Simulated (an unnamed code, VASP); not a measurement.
**AlGaN2 in VASP and in the unnamed code**

```
Al Ga N
1.0
     3.39607    0.00000    0.00000
     0.00000    3.39607    0.00000
     0.00000    0.00000    3.98393
Al Ga N
1 1 2
Direct
  0.50000 0.50000 0.50000
  0.00000 0.00000 0.00000
  0.50000 0.00000 0.73652
  0.00000 0.50000 0.26348
```

Alike in both runs: functional LDA; k mesh 8 × 8 × 6; occupations gaussian, width 0.05 eV; no spin polarisation.

The unnamed code relaxed the structure, and its values are those at the end. VASP's run is a single point on that final structure, the one shown.

|  | VASP | unnamed code |
| --- | --- | --- |
| version | VASP 6.6.1 | unnamed code |
| potentials or method | VASP PAW LDA potentials, release 64 (Al, Ga_d, N), cutoff 520 eV | scalar-relativistic, plane waves, PAW |
| valence electrons in the cell | 26 | 26 |

The unnamed code gave:

- gap on the k mesh at the Fermi level (eV): 2.17
- least direct gap on the mesh (eV): 2.17
- pressure (GPa): -15.9
- rms of the force components (eV/Å): 0.000

Task: Estimate VASP's values.

Result: gap on the k mesh at the Fermi level (eV): 2.18; least direct gap on the mesh (eV): 2.18; pressure (GPa): -15.3; rms of the force components (eV/Å): 0.009.

LDA's correlation is that of Perdew and Zunger in VASP and of Perdew and Wang (1992) in the unnamed code. The unnamed code's warnings: stress scf threshold loose.

How long it took:

- unnamed code: 16 s of wall time on 1 thread of an AMD EPYC 7R43 (Zen 3), started by `dft run input.yaml --threads 1 --pin off --max-ram 2048MiB --backend cpu --events-out ev --progress --plain --runs-dir out`.

Each time is that of a single run on a host shared with other jobs, which can slow it. The unnamed code's time covers its whole relaxation, of 4 steps. The unnamed code was a development build. These times show the scale of the cost.
